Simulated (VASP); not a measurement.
Write the native input for VASP 6.6.1 that does the following.

- Task: single point
- Functional: PBE
- Potentials or basis: VASP PAW PBE potentials, release 64 (Al, As)
- Cutoff: 500 eV
- k mesh: 12 × 12 × 12, shifted
- Occupations: gaussian, width 0.1 eV
- Spin: no spin polarisation
- Dipole correction: no
- Further INCAR settings: ALGO = Normal; EDIFF = 1e-06; NBANDS = 14

The structure of AlAs2 lies in POSCAR:

```
AlAs2
1.0
    3.9772331781      0.0000000000      0.0000000000
    0.0000000000      3.9772331781      0.0000000000
    0.0000000000      0.0000000000      3.9603312680
Al As
1 2
Direct
    0.0000000000      0.0000000000      0.0000000000
    0.5000000000      0.0000000000      0.4341788189
    0.0000000000      0.5000000000      0.5658211811
```

The input as run:

INCAR

```
ALGO = Normal
EDIFF = 1E-6
ENCUT = 500
GGA = PE
GGA_COMPAT = False
ISIF = 2
ISMEAR = 0
LASPH = True
LCHARG = False
LREAL = False
LWAVE = False
NBANDS = 14
NELM = 120
PREC = Accurate
SIGMA = 0.1
```

KPOINTS

```
Automatic mesh
0
Gamma
  12 12 12
  0.5 0.5 0.5
```

Potentials or basis: VASP PAW PBE potentials, release 64 (Al, As).

Run with:

```console
$ cat potpaw_PBE.64/Al/POTCAR potpaw_PBE.64/As/POTCAR > POTCAR
$ mpirun -np 1 vasp_std > vasp.out
```

It gave:

- Pressure: 0.1 GPa
- Largest force: 0.031 eV/Å
- Band gap on the k mesh: zero (an odd number of electrons rules out a gap without spin polarisation)

Caveat: an odd number of electrons without spin polarisation forces a metal; a magnetic or distorted state may lie lower.

Run time: 66 s on 1 thread of Intel(R) Xeon(R) Processor (Emerald Rapids), on a shared host, peak memory 0.23 GiB.
